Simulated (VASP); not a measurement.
# LiSi16 (a cell with a defect) in VASP: further runs

Runs on LiSi16 (a cell with a defect). Level: LDA. Tasks: single point.

Program: VASP 6.6.1. These are calculated values, not measurements. Logs are shortened: lines on timing, memory, paths and dates and some standing lists are left out, and cuts for length are marked.

**1. The cell of the first run**

The cell holds a defect, 17 atoms: a = 7.679 Å, b = 7.679 Å, c = 7.679 Å, α = 60.00°, β = 60.00°, γ = 60.00°.

**2. Single point, LDA, collinear spin, zero start**

INCAR reads:

```
PREC = Accurate ; ENCUT = 520
EDIFF = 1E-6 ; ISMEAR = 0
SIGMA = 0.05 ; LREAL = Auto
LASPH = True ; NELM = 150
ALGO = Normal ; ISIF = 2
LWAVE = False ; LCHARG = False
ISPIN = 2 ; MAGMOM = 0 0 0 0 0 0 0 0 0 0 0 0 0 0 0 0 0
LORBIT = 11 ; NBANDS = 52
```

KPOINTS reads:

```
regular mesh
0
Gamma
  2 2 2
```

POSCAR reads:

```
LiSi16
1.0
    0.0000000000      5.4300000000      5.4300000000
    5.4300000000      0.0000000000      5.4300000000
    5.4300000000      5.4300000000      0.0000000000
Si Li
16 1
Direct
    0.0126052486      0.0039711786     -0.0176231123
    0.1301066298      0.1328418048      0.1201519337
    0.0132252302      0.0036751381      0.5040635359
    0.1553382136      0.1159010129      0.6162894107
   -0.0123669429      0.5047527624      0.0051411602
    0.1294579190      0.6198634438      0.1202518416
    0.0126053407      0.4819885820      0.5043594843
    0.1301067219      0.6197636280      0.6332301105
    0.5038139042      0.0003750460     -0.0014962247
    0.6363227440      0.1237724678      0.1171415285
    0.5255650092     -0.0083401473      0.4920489871
    0.6370136280      0.1235005525      0.6238895028
    0.5032640884      0.4982944751     -0.0013165746
    0.6154283610      0.6282528545      0.1286419890
    0.5038138122      0.4981149171      0.5007640884
    0.6363227440      0.6167523941      0.6241616022
   -0.0310684162      0.8445577348      0.3449459484
```

Potentials or basis: VASP PAW LDA potentials, release 64 (Si, Li_sv).

Started as:

```sh
$ cat potpaw_LDA.64/Si/POTCAR potpaw_LDA.64/Li_sv/POTCAR > POTCAR
$ mpirun -np 1 vasp_std > vasp.out
```

OUTCAR:

```text
PREC = Accurate
   ENCUT = 520
   EDIFF = 1E-6
   ISMEAR = 0
   LREAL = Auto
   LASPH = True
   NELM = 150
   ISIF = 2
   ISPIN = 2
   LORBIT = 11

 ion  position               nearest neighbor table
   1  0.013  0.004  0.982-   4 2.30  17 2.33  10 2.36   6 2.41   2 2.41
   2  0.130  0.133  0.120-   5 2.34   9 2.34   3 2.41   1 2.41  17 2.49
   3  0.013  0.004  0.504-   4 2.30  17 2.33  12 2.36   8 2.41   2 2.41
   4  0.155  0.116  0.616-   1 2.30   7 2.30   3 2.30  11 2.32
   5  0.988  0.505  0.005-  14 2.33   2 2.34   8 2.34   6 2.34
   6  0.129  0.620  0.120-   5 2.34  13 2.34   7 2.41   1 2.41  17 2.49
   7  0.013  0.482  0.504-   4 2.30  17 2.33  16 2.36   6 2.41   8 2.41
   8  0.130  0.620  0.633-   5 2.34  15 2.34   3 2.41   7 2.41  17 2.49
   9  0.504  0.000  0.999-  14 2.33   2 2.34  10 2.35  12 2.35
  10  0.636  0.124  0.117-  13 2.35   9 2.35  11 2.35   1 2.36
  11  0.526  0.992  0.492-   4 2.32  10 2.35  16 2.35  12 2.35  17 2.78
  12  0.637  0.124  0.624-   9 2.35  15 2.35  11 2.35   3 2.36
  13  0.503  0.498  0.999-  14 2.33   6 2.34  16 2.35  10 2.35
  14  0.615  0.628  0.129-   5 2.33  13 2.33  15 2.33   9 2.33
  15  0.504  0.498  0.501-  14 2.33   8 2.34  16 2.35  12 2.35
  16  0.636  0.617  0.624-  13 2.35  15 2.35  11 2.35   7 2.36
  17  0.969  0.845  0.345-   3 2.33   1 2.33   7 2.33   2 2.49   8 2.49   6 2.49  11 2.78

  LATTYP: Found a face centered cubic cell.
 ALAT       =    10.8600000000

  Lattice vectors:

 A1 = (   0.0000000000,   5.4300000000,   5.4300000000)
 A2 = (   5.4300000000,   0.0000000000,   5.4300000000)
 A3 = (   5.4300000000,   5.4300000000,   0.0000000000)

Analysis of symmetry for initial positions (statically):
=====================================================================
 Subroutine PRICEL returns:
 Original cell was already a primitive cell.

 Routine SETGRP: Setting up the symmetry group for a
 face centered cubic supercell.

 Subroutine GETGRP returns: Found  2 space group operations
 (whereof  1 operations were pure point group operations)
 out of a pool of 48 trial point group operations.

The static configuration has the point symmetry C_1 .
 The point group associated with its full space group is C_1h.

Analysis of symmetry for dynamics (positions and initial velocities):
=====================================================================
 Subroutine PRICEL returns:
 Original cell was already a primitive cell.

 Routine SETGRP: Setting up the symmetry group for a
 face centered cubic supercell.

 Subroutine GETGRP returns: Found  2 space group operations
 (whereof  1 operations were pure point group operations)
[... 174 lines left out ...]
  ext. energy  EPLUGINS =         0.00000000
  ---------------------------------------------------
  free energy    TOTEN  =       -95.66797911 eV

  energy without entropy =      -95.66001658  energy(sigma->0) =      -95.66399785

 E-fermi :   6.5297     XC(G=0):  -9.7159

 val. band max:        6.5280131815   @ k =   0.0000   0.0000   0.0000
 cond. band min:       6.6685929910   @ k =   0.0000   0.0000   0.0000
 fundamental gap:      0.1405798095
 Fermi energy:         6.5296949435

 spin component 1

 k-point     1 :       0.0000    0.0000    0.0000
  band No.  band energies     occupation
      1     -39.4817      1.00000
      2      -6.0178      1.00000
      3      -3.7765      1.00000
      4      -3.6975      1.00000
      5      -3.6969      1.00000
      6      -3.6691      1.00000
[... 277 lines left out ...]
     44      10.0986      0.00000
     45      10.1259      0.00000
 Fermi energy:         6.5296949435

 spin component 2

 k-point     1 :       0.0000    0.0000    0.0000
  band No.  band energies     occupation
      1     -39.4817      1.00000
      2      -6.0178      1.00000
      3      -3.7765      1.00000
      4      -3.6975      1.00000
      5      -3.6969      1.00000
      6      -3.6691      1.00000
[... 277 lines left out ...]
     44      10.0986      0.00000
     45      10.1259      0.00000
 [bands above 45 left out]

------------------------ aborting loop because EDIFF is reached ----------------------------------------

  FORCE on cell =-STRESS in cart. coord.  units (eV):
  Direction    XX          YY          ZZ          XY          YZ          ZX
  --------------------------------------------------------------------------------------
  -------------------------------------------------------------------------------------
  Total        0.3991397      0.4016311      0.4016311      0.5405001     -0.5929933      0.5405001
  in kB        1.9971285      2.0095946      2.0095946      2.7044373     -2.9670910      2.7044372
  external PRESSURE =       2.0054392 kB  Pullay stress =       0.0000000 kB

 VOLUME and BASIS-vectors are now :
 -----------------------------------------------------------------------------
  energy-cutoff  :      520.00
  volume of cell :      320.21
      direct lattice vectors                 reciprocal lattice vectors
     0.000000000  5.430000000  5.430000000    -0.092081031  0.092081031  0.092081031
     5.430000000  0.000000000  5.430000000     0.092081031 -0.092081031  0.092081031
     5.430000000  5.430000000  0.000000000     0.092081031  0.092081031 -0.092081031

 POSITION                                       TOTAL-FORCE (eV/Angst)
 -----------------------------------------------------------------------------------
      5.35587      5.40275      0.09001        -0.029665      0.026400      0.023461
      1.37376      1.35890      1.42781        -0.046420      0.029988     -0.010334
      2.75702      2.80888      0.09177        -0.007413      0.042806      0.042806
      3.97579      4.18994      1.47283        -0.031701     -0.003855     -0.003855
      2.76872      5.39076      8.10365        -0.031683      0.035886      0.035886
      4.01883      1.35592      4.06882         0.004187      0.037703      0.037703
[... 9 lines left out ...]
      6.73816      6.84443      6.80420        -0.015551      0.023601      0.016875
      6.45900      7.13435      9.84725         0.348452     -0.352041     -0.352041
 -----------------------------------------------------------------------------------
    total drift:                                0.003569     -0.003559     -0.001235

  FREE ENERGIE OF THE ION-ELECTRON SYSTEM (eV)
  ---------------------------------------------------
  free  energy   TOTEN  =       -95.6679791114 eV

  energy  without entropy=      -95.6600165844  energy(sigma->0) =      -95.66399785

 total charge

# of ion       s       p       d       tot
------------------------------------------
    1        0.753   0.965   0.000   1.718
    2        0.748   0.954   0.000   1.702
    3        0.753   0.965   0.000   1.718
    4        0.744   0.979   0.000   1.722
    5        0.749   0.962   0.000   1.711
    6        0.748   0.953   0.000   1.701
[... 9 lines left out ...]
   16        0.746   0.955   0.000   1.701
   17        2.034   0.125   0.000   2.159
--------------------------------------------------
tot         14.003  15.508   0.000  29.510

 magnetization (x)

# of ion       s       p       d       tot
------------------------------------------
    1       -0.000  -0.000   0.000  -0.000
    2       -0.000  -0.000   0.000  -0.000
    3        0.000   0.000   0.000   0.000
    4       -0.000   0.000   0.000  -0.000
    5       -0.000  -0.000   0.000  -0.000
    6        0.000   0.000   0.000   0.000
[... 9 lines left out ...]
   16       -0.000  -0.000   0.000  -0.000
   17        0.000   0.000   0.000   0.000
--------------------------------------------------
tot         -0.000  -0.000   0.000  -0.000
```

Run time: 5.7 min. Hardware: 1 thread of Oxide Virtual Turin-like, shared host; peak memory 0.42 GiB.

What came out:

```yaml
Free_energy: -95.6680 eV
Largest_force: 0.608 eV/Å
Net_moment: 0.00 μB per cell
Valence_electrons_inside_the_program's_atomic_spheres: Si 1.72, 1.70, 1.71 (each value once); Li 2.16
```

Forces in eV/Å, atoms in the order of the input:
```
Si  -0.030  0.026  0.023
Si  -0.046  0.030 -0.010
Si  -0.007  0.043  0.043
Si  -0.032 -0.004 -0.004
Si  -0.032  0.036  0.036
Si   0.004  0.038  0.038
Si  -0.030  0.023  0.026
Si  -0.046 -0.010  0.030
Si  -0.024  0.029  0.010
Si  -0.016  0.017  0.024
Si  -0.008  0.013  0.013
Si  -0.009  0.014  0.014
Si  -0.005  0.026  0.026
Si  -0.030  0.038  0.038
Si  -0.024  0.010  0.029
Si  -0.016  0.024  0.017
Li   0.348 -0.352 -0.352
```

Levels at points of the mesh, in eV from the Fermi level:
Spin up:
```csv
k point,band 29,band 30,band 31,band 32,band 33,band 34,band 35,band 36,band 37,band 38
"(0.00, 0.00, 0.00)",-1.74,-1.65,-0.62,-0.58,-0.57,-0.25,-0.07,-0.07,0.00,0.00
"(0.50, 0.00, 0.00)",-2.62,-1.38,-1.37,-1.32,-1.31,0.59,0.60,0.61,0.95,0.96
"(0.00, 0.50, 0.00)",-2.71,-1.41,-1.40,-1.35,-1.31,0.47,0.60,0.76,0.80,0.87
"(0.50, 0.50, 0.50)",-2.71,-1.41,-1.40,-1.35,-1.32,0.46,0.60,0.77,0.80,0.85
"(0.50, 0.50, 0.00)",-2.47,-1.98,-1.98,-1.90,-1.85,0.34,0.43,1.49,1.59,1.68
"(0.00, 0.50, 0.50)",-2.47,-1.98,-1.98,-1.90,-1.85,0.34,0.44,1.49,1.59,1.69
```
Spin down:
```
           k point  band 30  band 31  band 32  band 33  band 34  band 35  band 36  band 37
(0.00, 0.00, 0.00)    -1.65    -0.62    -0.58    -0.57    -0.25    -0.07    -0.07     0.00
(0.50, 0.00, 0.00)    -1.38    -1.37    -1.32    -1.31     0.59     0.60     0.61     0.95
(0.00, 0.50, 0.00)    -1.41    -1.40    -1.35    -1.31     0.47     0.60     0.76     0.80
(0.50, 0.50, 0.50)    -1.41    -1.40    -1.35    -1.32     0.46     0.60     0.77     0.80
(0.50, 0.50, 0.00)    -1.98    -1.98    -1.90    -1.85     0.34     0.43     1.49     1.59
(0.00, 0.50, 0.50)    -1.98    -1.98    -1.90    -1.85     0.34     0.44     1.49     1.59
```

Caveat: the k points lie up to 0.50 Å⁻¹ apart; the cutoff is under 1.25 times the usual one of these potentials, so pressure, stress and relaxed cells hold a basis-set (Pulay) error; no moment was typed at the start, so none could form.

**3. Single point, LDA, collinear spin, zero start**

INCAR reads:

```
SYSTEM = LiSi16
PREC = Accurate ; ENCUT = 520
EDIFF = 1E-6 ; ISMEAR = 0
SIGMA = 0.05 ; LREAL = Auto
LASPH = .True. ; NELM = 150
ALGO = Normal ; ISIF = 2
LWAVE = .False. ; LCHARG = .True.
ISPIN = 2 ; MAGMOM = 0 0 0 0 0 0 0 0 0 0 0 0 0 0 0 0 0
LORBIT = 11 ; GGA = CA
LELF = .True. ; LVHAR = .True.
NBANDS = 52
```

KPOINTS reads:

```
regular mesh
0
Gamma
  2 2 2
  0 0 0
```

POSCAR reads:

```
LiSi16
1.0
    0.0000000000      5.4300000000      5.4300000000
    5.4300000000      0.0000000000      5.4300000000
    5.4300000000      5.4300000000      0.0000000000
Si Li
16 1
Direct
    0.0006395028      0.0041809392     -0.0027713628
    0.1211156538      0.1392510129      0.1241618785
    0.0027224678      0.0049771639      0.5050860037
    0.1385569982      0.1238411602      0.6239501842
   -0.0163340700      0.5058068140      0.0059154696
    0.1179063536      0.6217897790      0.1218984346
    0.0006396869      0.4971197974      0.5042895948
    0.1211160221      0.6240532228      0.6393594843
    0.4982777164      0.0069802947      0.0021484346
    0.6265880295      0.1270143646      0.1285874770
    0.5108310313      0.0002590239      0.5003686004
    0.6286267956      0.1273369245      0.6274463168
    0.4955729282      0.5015484346      0.0016580110
    0.6146979742      0.6304725599      0.1305821363
    0.4982777164      0.5020390424      0.5070898711
    0.6265883057      0.6284778085      0.6271238490
    0.2025831492      0.7650973297      0.2652058011
```

Potentials or basis: VASP PAW LDA potentials, release 64 (Si, Li_sv).

Started as:

```sh
$ cat potpaw_LDA.64/Si/POTCAR potpaw_LDA.64/Li_sv/POTCAR > POTCAR
$ mpirun -np 1 vasp_std > vasp.out
```

Run time: 5.4 min. Hardware: 1 thread of Oxide Virtual Turin-like, shared host; peak memory 0.42 GiB.

Results (log left out):

* Free energy: -95.8033 eV
* Largest force: 0.450 eV/Å
* Net moment: 0.00 μB per cell
* Valence electrons inside the program's atomic spheres: Si 1.70, 1.72, 1.71 (each value once); Li 2.15

Forces on the atoms (eV/Å):
```
Si   0.017 -0.006 -0.032
Si   0.021 -0.051 -0.011
Si  -0.016 -0.036 -0.036
Si   0.006 -0.031 -0.031
Si  -0.009  0.004  0.004
Si   0.054  0.009  0.009
Si   0.017 -0.032 -0.006
Si   0.021 -0.011 -0.051
Si   0.010 -0.018 -0.007
Si   0.008 -0.016 -0.018
Si   0.028 -0.032 -0.032
Si  -0.001 -0.029 -0.029
Si   0.011 -0.015 -0.015
Si   0.004 -0.001 -0.001
Si   0.010 -0.007 -0.018
Si   0.008 -0.018 -0.016
Li  -0.188  0.289  0.289
```

Levels at points of the mesh, in eV from the Fermi level:
Spin up:
```tsv
k point	band 31	band 32	band 33	band 34	band 35	band 36
(0.00, 0.00, 0.00)	-0.60	-0.57	-0.57	-0.14	-0.06	-0.06
(0.50, 0.00, 0.00)	-1.37	-1.31	-1.31	0.58	0.64	0.64
(0.00, 0.50, 0.00)	-1.38	-1.32	-1.30	0.50	0.66	0.74
(0.50, 0.50, 0.50)	-1.39	-1.33	-1.31	0.46	0.69	0.76
(0.50, 0.50, 0.00)	-1.95	-1.88	-1.85	0.37	0.45	1.50
(0.00, 0.50, 0.50)	-1.96	-1.88	-1.84	0.37	0.45	1.50
```
Spin down:
```tsv
k point	band 31	band 32	band 33	band 34	band 35	band 36
(0.00, 0.00, 0.00)	-0.60	-0.57	-0.57	-0.14	-0.06	-0.06
(0.50, 0.00, 0.00)	-1.37	-1.31	-1.31	0.58	0.64	0.64
(0.00, 0.50, 0.00)	-1.38	-1.32	-1.30	0.50	0.66	0.74
(0.50, 0.50, 0.50)	-1.39	-1.33	-1.31	0.46	0.69	0.76
(0.50, 0.50, 0.00)	-1.95	-1.88	-1.85	0.37	0.45	1.50
(0.00, 0.50, 0.50)	-1.96	-1.88	-1.84	0.37	0.45	1.50
```

Caveat: the k points lie up to 0.50 Å⁻¹ apart; the cutoff is under 1.25 times the usual one of these potentials, so pressure, stress and relaxed cells hold a basis-set (Pulay) error; no moment was typed at the start, so none could form.
